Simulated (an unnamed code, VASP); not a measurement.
**Li2O in VASP and in the unnamed code**

```
Li O
1.0
     0.00000    2.31315    2.31315
     2.31315    0.00000    2.31315
     2.31315    2.31315    0.00000
Li O
2 1
Direct
  0.75000 0.75000 0.75000
  0.25000 0.25000 0.25000
  0.50000 0.50000 0.50000
```

Alike in both runs: task single point; functional PBE; k mesh 8 × 8 × 8; collinear spin.

```csv
,VASP,unnamed code
version,VASP 6.6.1,unnamed code
potentials or method,"VASP PAW PBE potentials, release 64 (Li_sv, O), cutoff 750 eV","scalar-relativistic, plane waves, PAW"
occupations,"gaussian, width 0.01 eV",fixed
valence electrons in the cell,12,12
```

|  | VASP | unnamed code | unnamed code less VASP |
| --- | --- | --- | --- |
| gap on the k mesh at the Fermi level (eV) | 4.97 | 4.98 | +0.013 |
| pressure (GPa) | -0.3 | 0.0 | +0.33 |
| net moment per atom (μB) | 0.00 | 0.00 | 0.000 |

The unnamed code's warnings: no starting moments, stress scf threshold loose.

Run times:

|  | VASP | unnamed code |
| --- | --- | --- |
| wall time | not given | 0.66 s |
| run on | 1 core | 1 thread |
| processor | Intel Xeon 6975P-C (Granite Rapids) | Arm Neoverse V2 |
| launch command | `mpirun -np 1 vasp_std > vasp.out` | `dft run input.yaml --threads 1 --pin off --max-ram 2048MiB --backend cpu --events-out ev --progress --plain --runs-dir out` |

Each run was timed once on a host shared with other jobs, which can slow it. A run may also have computed things that aren't shown. The unnamed code was a development build. These times show the scale of the cost.
